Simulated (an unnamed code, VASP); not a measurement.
**One calculation of MoSe2, two programs**

```
Mo Se
1.0
     3.12600    0.00000    0.00000
    -1.56300    2.70720    0.00000
     0.00000    0.00000   32.00000
Mo Se
1 2
Direct
  0.00000 0.00000 0.50000
  0.33333 0.66667 0.55778
  0.66667 0.33333 0.44222
```

Alike in both runs: task single point; functional PBE; dispersion D3(BJ); k mesh 15 × 15 × 1; occupations gaussian, width 0.1 eV; no spin polarisation.

|  | VASP | unnamed code |
| --- | --- | --- |
| version | VASP 6.6.1 | unnamed code |
| potentials or method | VASP PAW PBE potentials, release 64 (Mo_sv, Se) | scalar-relativistic, plane waves, PAW |
| plane-wave cutoff (eV) | 400 | 420 |
| valence electrons in the cell | 26 | 46 |

|  | VASP | unnamed code | unnamed code less VASP |
| --- | --- | --- | --- |
| gap on the k mesh at the Fermi level (eV) | none | none | - |
| rms of the force components (eV/Å) | 0.422 | 0.439 | +0.0167 |

Atom by atom the forces differ by 0.017 eV/Å (rms over components). A gap of «none» marks a metal or a gap that the smearing closes. VASP's potentials hold 26 valence electrons a cell and the unnamed code's 46, so a difference there can come from the potentials and not from the codes.

Run times:

- unnamed code: 4.1 s of wall time on 2 threads of an Intel Xeon 6975P-C (Granite Rapids), started by `dft run input.yaml --threads 2 --pin off --max-ram 6144MiB --backend cpu --events-out ev --progress --plain --runs-dir out`.

Each time is that of a single run on a shared host, so it is rough. A time includes anything else that the run computed. The unnamed code was a development build. These times show the scale of the cost.
